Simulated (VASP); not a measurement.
# Al4Ni3Pd (P4/mmm) in VASP: notebook, part 2 of 2

VASP 6.6.1. The steps go on from the part before.

### Step 3. Single point, PBE

INCAR reads:

```
SYSTEM = Al4Ni3Pd
PREC     = Accurate       ! precision mode
ENCUT    = 520            ! plane-wave cutoff, eV
EDIFF    = 1E-7           ! SCF threshold, eV
ISMEAR   = 0              ! smearing method
SIGMA    = 0.1            ! smearing width, eV
LREAL    = .FALSE.        ! projectors in reciprocal space
LASPH    = .TRUE.         ! aspherical terms in the spheres
NELM     = 60             ! most SCF steps
ALGO     = Fast           ! electronic algorithm
ISIF     = 2              ! what is computed and relaxed
LWAVE    = .FALSE.        ! write WAVECAR
LCHARG   = .FALSE.        ! write CHGCAR
GGA      = PE             ! functional
NBANDS   = 36             ! bands
```

KPOINTS reads:

```
Automatic mesh
0
G
  10 10 6
  0 0 0
```

POSCAR reads:

```
Al4Ni3Pd
1.0
    4.1439582000      0.0000000000      0.0000000000
    0.0000000000      4.1439582000      0.0000000000
    0.0000000000      0.0000000000      5.9459083000
Al Ni Pd
4 3 1
Direct
    0.5000000000      0.0000000000      0.7391910000
    0.5000000000      0.0000000000      0.2608090000
    0.0000000000      0.5000000000      0.7391910000
    0.0000000000      0.5000000000      0.2608090000
    0.0000000000      0.0000000000      0.5000000000
    0.0000000000      0.0000000000      0.0000000000
    0.5000000000      0.5000000000      0.5000000000
    0.5000000000      0.5000000000      0.0000000000
```

Potentials or basis: VASP PAW PBE potentials, release 64 (Al, Ni, Pd).

Command:

```console
cat potpaw_PBE.64/Al/POTCAR potpaw_PBE.64/Ni/POTCAR potpaw_PBE.64/Pd/POTCAR > POTCAR
mpirun -np 1 vasp_std > vasp.out
```

OUTCAR:

```text
SYSTEM = Al4Ni3Pd
   PREC = Accurate
   ENCUT = 520
   EDIFF = 1E-7
   ISMEAR = 0
   LREAL = .FALSE.
   LASPH = .TRUE.
   NELM = 60
   ISIF = 2
   GGA = PE

 ion  position               nearest neighbor table
   1  0.500  0.000  0.739-   5 2.51   7 2.51   7 2.51   5 2.51   6 2.59   8 2.59   8 2.59   6 2.59
                             2 2.84   3 2.93   3 2.93   3 2.93   3 2.93   2 3.10
   2  0.500  0.000  0.261-   5 2.51   7 2.51   7 2.51   5 2.51   6 2.59   8 2.59   8 2.59   6 2.59
                             1 2.84   4 2.93   4 2.93   4 2.93   4 2.93   1 3.10
   3  0.000  0.500  0.739-   5 2.51   7 2.51   5 2.51   7 2.51   6 2.59   6 2.59   8 2.59   8 2.59
                             4 2.84   1 2.93   1 2.93   1 2.93   1 2.93   4 3.10
   4  0.000  0.500  0.261-   5 2.51   7 2.51   5 2.51   7 2.51   6 2.59   6 2.59   8 2.59   8 2.59
                             3 2.84   2 2.93   2 2.93   2 2.93   2 2.93   3 3.10
   5  0.000  0.000  0.500-   1 2.51   2 2.51   3 2.51   4 2.51   3 2.51   4 2.51   1 2.51   2 2.51
                             7 2.93   7 2.93   7 2.93   7 2.93   6 2.97   6 2.97
   6  0.000  0.000  0.000-   1 2.59   2 2.59   3 2.59   4 2.59   3 2.59   4 2.59   1 2.59   2 2.59
                             8 2.93   8 2.93   8 2.93   8 2.93   5 2.97   5 2.97
   7  0.500  0.500  0.500-   1 2.51   2 2.51   3 2.51   4 2.51   1 2.51   2 2.51   3 2.51   4 2.51
                             5 2.93   5 2.93   5 2.93   5 2.93   8 2.97   8 2.97
   8  0.500  0.500  0.000-   1 2.59   2 2.59   3 2.59   4 2.59   1 2.59   2 2.59   3 2.59   4 2.59
                             6 2.93   6 2.93   6 2.93   6 2.93   7 2.97   7 2.97

  LATTYP: Found a simple tetragonal cell.
 ALAT       =     4.1439582000
 C/A-ratio  =     1.4348379045

  Lattice vectors:

 A1 = (   4.1439582000,   0.0000000000,   0.0000000000)
 A2 = (   0.0000000000,   4.1439582000,   0.0000000000)
 A3 = (   0.0000000000,   0.0000000000,   5.9459083000)

Analysis of symmetry for initial positions (statically):
=====================================================================
 Subroutine PRICEL returns:
 Original cell was already a primitive cell.

 Routine SETGRP: Setting up the symmetry group for a
 simple tetragonal supercell.

 Subroutine GETGRP returns: Found 16 space group operations
 (whereof 16 operations were pure point group operations)
 out of a pool of 16 trial point group operations.
[... 159 lines left out ...]
 RMM-DIIS sequential band-by-band and
 Gauss-broadening in eV      SIGMA  =   0.10
  energy-cutoff  :      520.00
  volume of cell :      102.11
 maximum number of plane-waves:      2776
 NGX is ok and might be reduce to    32

 number of electron      52.0000016 magnetization

 Free energy of the ion-electron system (eV)
  ---------------------------------------------------
  ext. energy  EPLUGINS =         0.00000000
  ---------------------------------------------------
  free energy    TOTEN  =       -42.14043432 eV

  energy without entropy =      -42.12277449  energy(sigma->0) =      -42.13160441

 E-fermi :   9.9376     XC(G=0): -11.9633

 val. band max:        9.9361722186   @ k =   0.2000   0.2000   0.3333
 cond. band min:       9.9452365900   @ k =   0.4000   0.1000   0.0000
 fundamental gap:      0.0090643714
 Fermi energy:         9.9376386092

 k-point     1 :       0.0000    0.0000    0.0000
  band No.  band energies     occupation
      1      -0.9176      2.00000
      2       3.0607      2.00000
      3       3.1351      2.00000
      4       3.9116      2.00000
      5       4.9612      2.00000
      6       4.9612      2.00000
[... 925 lines left out ...]
     35      15.2961      0.00000
     36      15.7560      0.00000

 [... further k-points ...]

------------------------ aborting loop because EDIFF is reached ----------------------------------------

  FORCE on cell =-STRESS in cart. coord.  units (eV):
  Direction    XX          YY          ZZ          XY          YZ          ZX
  --------------------------------------------------------------------------------------
  -------------------------------------------------------------------------------------
  Total        0.0195068      0.0195068      0.0416542      0.0000000     -0.0000000      0.0000000
  in kB        0.3060894      0.3060894      0.6536127      0.0000000     -0.0000000      0.0000000
  external PRESSURE =       0.4219305 kB  Pullay stress =       0.0000000 kB

 VOLUME and BASIS-vectors are now :
 -----------------------------------------------------------------------------
  energy-cutoff  :      520.00
  volume of cell :      102.11
      direct lattice vectors                 reciprocal lattice vectors
     4.143958200  0.000000000  0.000000000     0.241315175  0.000000000  0.000000000
     0.000000000  4.143958200  0.000000000     0.000000000  0.241315175  0.000000000
     0.000000000  0.000000000  5.945908300     0.000000000  0.000000000  0.168182883

 POSITION                                       TOTAL-FORCE (eV/Angst)
 -----------------------------------------------------------------------------------
      2.07198      0.00000      4.39516         0.000000     -0.000000     -0.007286
      2.07198      0.00000      1.55075         0.000000      0.000000      0.007286
      0.00000      2.07198      4.39516         0.000000     -0.000000     -0.007286
      0.00000      2.07198      1.55075         0.000000      0.000000      0.007286
      0.00000      0.00000      2.97295         0.000000     -0.000000      0.000000
      0.00000      0.00000      0.00000         0.000000     -0.000000      0.000000
      2.07198      2.07198      2.97295         0.000000     -0.000000      0.000000
      2.07198      2.07198      0.00000         0.000000     -0.000000      0.000000
 -----------------------------------------------------------------------------------
    total drift:                                0.000000     -0.000000      0.000000

  FREE ENERGIE OF THE ION-ELECTRON SYSTEM (eV)
  ---------------------------------------------------
  free  energy   TOTEN  =       -42.1404343185 eV

  energy  without entropy=      -42.1227744932  energy(sigma->0) =      -42.13160441
```

OSZICAR:

```text
N       E                     dE             d eps       ncg     rms          rms(c)
DAV:   1     0.335954689815E+03    0.33595E+03   -0.22042E+04  6048   0.157E+03
DAV:   2    -0.187029067118E+02   -0.35466E+03   -0.33510E+03  6100   0.341E+02
DAV:   3    -0.458369965540E+02   -0.27134E+02   -0.25728E+02  6848   0.109E+02
DAV:   4    -0.466723966831E+02   -0.83540E+00   -0.82861E+00  7132   0.181E+01
[... 12 lines left out ...]
RMM:  17    -0.421404384941E+02   -0.51426E-05   -0.14616E-05  7235   0.263E-02    0.268E-02
RMM:  18    -0.421404345688E+02    0.39253E-05   -0.62633E-06  6813   0.220E-02    0.877E-03
RMM:  19    -0.421404344888E+02    0.80047E-07   -0.24065E-06  7726   0.706E-03    0.598E-03
RMM:  20    -0.421404343884E+02    0.10034E-06   -0.23903E-07  4511   0.360E-03    0.438E-03
RMM:  21    -0.421404343185E+02    0.69894E-07   -0.19916E-07  4371   0.322E-03
   1 F= -.42140434E+02 E0= -.42131604E+02  d E =-.176598E-01
```

Wall time 6.2 min (1 thread of Intel Xeon 6975P-C (Granite Rapids), shared host); peak memory 0.4 GiB.

What came out:

* Free energy: -42.1404 eV
* Pressure: 0.0 GPa
* Largest force: 0.007 eV/Å
* Band gap on the k mesh: zero (bands 26 and 27 overlap by 2.76 eV)

Forces on the atoms (eV/Å):
```
Al   0.000  0.000 -0.007
Al   0.000  0.000  0.007
Al   0.000  0.000 -0.007
Al   0.000  0.000  0.007
Ni   0.000  0.000  0.000
Ni   0.000  0.000  0.000
Ni   0.000  0.000  0.000
Pd   0.000  0.000  0.000
```

Levels at points of the mesh, in eV from the Fermi level:
| k point | band 23 | band 24 | band 25 | band 26 | band 27 | band 28 | band 29 | band 30 |
| --- | --- | --- | --- | --- | --- | --- | --- | --- |
| (0.00, 0.00, 0.00) | -1.04 | -1.01 | -0.73 | 1.67 | 2.09 | 2.14 | 2.14 | 2.43 |
| (0.50, 0.00, 0.00) | -1.36 | -1.14 | -0.70 | -0.59 | 0.99 | 1.14 | 2.40 | 2.86 |
| (0.50, 0.50, 0.00) | -1.50 | -1.50 | -1.16 | -1.00 | -0.68 | -0.62 | 1.54 | 1.65 |
| (0.00, 0.00, 0.50) | -0.53 | -0.53 | -0.04 | -0.04 | 0.47 | 0.83 | 1.50 | 2.15 |
| (0.50, 0.00, 0.50) | -1.94 | -1.85 | 1.96 | 2.05 | 2.12 | 2.19 | 2.21 | 2.52 |
| (0.50, 0.50, 0.50) | -1.75 | -1.75 | -0.74 | -0.73 | -0.71 | -0.58 | 4.31 | 4.44 |

### Step 4. Single point, PBE, collinear spin, ferromagnetic start

INCAR reads:

```
SYSTEM = Al4Ni3Pd
ALGO = Normal
EDIFF = 1E-6
ENCUT = 520
GGA = PE
ISIF = 2
ISMEAR = 0
ISPIN = 2
LASPH = .True.
LCHARG = .True.
LELF = .True.
LMAXMIX = 4
LORBIT = 11
LREAL = .False.
LVHAR = .True.
LWAVE = .False.
MAGMOM = 0 0 0 0 2 2 2 1
NBANDS = 40
NELM = 150
PREC = Accurate
SIGMA = 0.1
```

KPOINTS reads:

```
k-points
0
Gamma
  4 4 4
  0 0 0
```

POSCAR is that of step 3.

Potentials or basis: VASP PAW PBE potentials, release 64 (Al, Ni, Pd).

Command:

```console
cat potpaw_PBE.64/Al/POTCAR potpaw_PBE.64/Ni/POTCAR potpaw_PBE.64/Pd/POTCAR > POTCAR
mpirun -np 1 vasp_std > vasp.out
```

OUTCAR:

```text
SYSTEM = Al4Ni3Pd
   EDIFF = 1E-6
   ENCUT = 520
   GGA = PE
   ISIF = 2
   ISMEAR = 0
   ISPIN = 2
   LASPH = .True.
   LORBIT = 11
   LREAL = .False.
   NELM = 150
   PREC = Accurate

 ion  position               nearest neighbor table
   1  0.500  0.000  0.739-   5 2.51   7 2.51   7 2.51   5 2.51   6 2.59   8 2.59   8 2.59   6 2.59
                             2 2.84   3 2.93   3 2.93   3 2.93   3 2.93   2 3.10
   2  0.500  0.000  0.261-   5 2.51   7 2.51   7 2.51   5 2.51   6 2.59   8 2.59   8 2.59   6 2.59
                             1 2.84   4 2.93   4 2.93   4 2.93   4 2.93   1 3.10
   3  0.000  0.500  0.739-   5 2.51   7 2.51   5 2.51   7 2.51   6 2.59   6 2.59   8 2.59   8 2.59
                             4 2.84   1 2.93   1 2.93   1 2.93   1 2.93   4 3.10
   4  0.000  0.500  0.261-   5 2.51   7 2.51   5 2.51   7 2.51   6 2.59   6 2.59   8 2.59   8 2.59
                             3 2.84   2 2.93   2 2.93   2 2.93   2 2.93   3 3.10
   5  0.000  0.000  0.500-   1 2.51   2 2.51   3 2.51   4 2.51   3 2.51   4 2.51   1 2.51   2 2.51
[... 1731 lines left out ...]
      2.07198      2.07198      0.00000         0.000000      0.000000     -0.000000
 -----------------------------------------------------------------------------------
    total drift:                                0.000000     -0.000000      0.000000

  FREE ENERGIE OF THE ION-ELECTRON SYSTEM (eV)
  ---------------------------------------------------
  free  energy   TOTEN  =       -42.1058638927 eV

  energy  without entropy=      -42.0751322815  energy(sigma->0) =      -42.09049809

 total charge

# of ion       s       p       d       tot
------------------------------------------
    1        0.379   0.397   0.000   0.776
    2        0.379   0.397   0.000   0.776
    3        0.379   0.397   0.000   0.776
    4        0.379   0.397   0.000   0.776
    5        0.465   0.499   8.460   9.425
    6        0.432   0.444   8.451   9.326
    7        0.461   0.495   8.477   9.433
    8        0.550   0.655   8.609   9.814
--------------------------------------------------
tot          3.425   3.681  33.996  41.102

 magnetization (x)

# of ion       s       p       d       tot
------------------------------------------
    1        0.000   0.000   0.000   0.000
    2        0.000   0.000   0.000   0.000
    3        0.000   0.000   0.000   0.000
    4        0.000   0.000   0.000   0.000
    5        0.000   0.000   0.000   0.000
    6       -0.000   0.000   0.000   0.000
    7        0.000   0.000   0.000   0.000
    8       -0.000   0.000   0.000   0.000
--------------------------------------------------
tot          0.000   0.000   0.001   0.001
```

OSZICAR:

```text
N       E                     dE             d eps       ncg     rms          rms(c)
DAV:   1     0.336456380847E+03    0.33646E+03   -0.21181E+04  2880   0.139E+03
DAV:   2    -0.188975245808E+02   -0.35535E+03   -0.32968E+03  2920   0.316E+02
DAV:   3    -0.451705495230E+02   -0.26273E+02   -0.24762E+02  3320   0.986E+01
DAV:   4    -0.458365470116E+02   -0.66600E+00   -0.66346E+00  3400   0.151E+01
DAV:   5    -0.458615549064E+02   -0.25008E-01   -0.25005E-01  3848   0.276E+00    0.264E+01
DAV:   6    -0.574593170677E+02   -0.11598E+02   -0.87635E+01  3520   0.145E+02    0.388E+01
DAV:   7    -0.424886823844E+02    0.14971E+02   -0.31105E+01  3496   0.955E+01    0.759E+00
DAV:   8    -0.422386535422E+02    0.25003E+00   -0.47249E+00  4104   0.274E+01    0.545E+00
DAV:   9    -0.423337925124E+02   -0.95139E-01   -0.24943E+00  3824   0.252E+01    0.577E+00
DAV:  10    -0.421039172187E+02    0.22988E+00   -0.79345E-01  3928   0.137E+01    0.133E+00
DAV:  11    -0.421105175517E+02   -0.66003E-02   -0.73212E-02  4168   0.354E+00    0.103E+00
DAV:  12    -0.421101481164E+02    0.36944E-03   -0.46771E-02  3536   0.488E+00    0.915E-01
DAV:  13    -0.421060686668E+02    0.40794E-02   -0.92220E-03  3664   0.224E+00    0.335E-01
DAV:  14    -0.421058153932E+02    0.25327E-03   -0.23457E-03  4160   0.577E-01    0.961E-02
DAV:  15    -0.421058843314E+02   -0.68938E-04   -0.30906E-04  3952   0.237E-01    0.695E-02
DAV:  16    -0.421058656863E+02    0.18645E-04   -0.45710E-05  3536   0.101E-01    0.289E-02
DAV:  17    -0.421058639736E+02    0.17127E-05   -0.92027E-06  3552   0.271E-02    0.127E-02
DAV:  18    -0.421058638927E+02    0.80917E-07   -0.66225E-07  1904   0.768E-03
   1 F= -.42105864E+02 E0= -.42090498E+02  d E =-.307316E-01  mag=     0.0011
```

Wall time 2.8 min (1 thread of Intel Xeon 6975P-C (Granite Rapids), shared host); peak memory 0.31 GiB.

What came out:

* Free energy: -42.1059 eV
* Pressure: 0.1 GPa
* Largest force: 0.091 eV/Å
* Band gap on the k mesh: zero (filled and empty bands overlap)
* Net moment: 0.00 μB per cell
* Valence electrons inside the program's atomic spheres: Al 0.78; Ni 9.43, 9.33 (each value once); Pd 9.81

Forces in eV/Å, atoms in the order of the input:
```
Al   0.000  0.000 -0.091
Al   0.000  0.000  0.091
Al   0.000  0.000 -0.091
Al   0.000  0.000  0.091
Ni   0.000  0.000  0.000
Ni   0.000  0.000  0.000
Ni   0.000  0.000  0.000
Pd   0.000  0.000  0.000
```

Levels at points of the mesh, in eV from the Fermi level:
Spin up:
```csv
k point,band 23,band 24,band 25,band 26,band 27,band 28,band 29,band 30
"(0.00, 0.00, 0.00)",-0.96,-0.85,-0.60,1.80,2.21,2.27,2.27,2.58
"(0.50, 0.00, 0.00)",-1.23,-1.02,-0.57,-0.47,1.12,1.28,2.53,3.00
"(0.50, 0.50, 0.00)",-1.37,-1.37,-1.04,-0.89,-0.55,-0.49,1.67,1.77
"(0.00, 0.00, 0.50)",-0.40,-0.40,0.09,0.09,0.61,0.95,1.65,2.26
"(0.50, 0.00, 0.50)",-1.83,-1.76,2.11,2.19,2.26,2.31,2.36,2.63
"(0.50, 0.50, 0.50)",-1.59,-1.59,-0.62,-0.58,-0.57,-0.50,4.44,4.57
```
Spin down:
```csv
k point,band 22,band 23,band 24,band 25,band 26,band 27,band 28,band 29,band 30,band 31
"(0.00, 0.00, 0.00)",-0.98,-0.96,-0.85,-0.60,1.80,2.21,2.27,2.27,2.58,2.92
"(0.50, 0.00, 0.00)",-1.57,-1.23,-1.02,-0.57,-0.47,1.12,1.28,2.53,3.00,4.94
"(0.50, 0.50, 0.00)",-1.74,-1.37,-1.37,-1.04,-0.89,-0.55,-0.49,1.67,1.77,2.53
"(0.00, 0.00, 0.50)",-0.85,-0.40,-0.40,0.09,0.09,0.61,0.95,1.65,2.26,2.37
"(0.50, 0.00, 0.50)",-1.85,-1.83,-1.76,2.11,2.19,2.26,2.31,2.36,2.63,2.86
"(0.50, 0.50, 0.50)",-1.74,-1.59,-1.59,-0.62,-0.58,-0.57,-0.50,4.44,4.57,4.57
```

Caveat: the k points lie up to 0.38 Å⁻¹ apart, too coarse for converged energies and pressures of a metal; the moments typed at the start vanished in this run.

The gap in the log of VASP goes by the Fermi energy; the results here count the filled bands.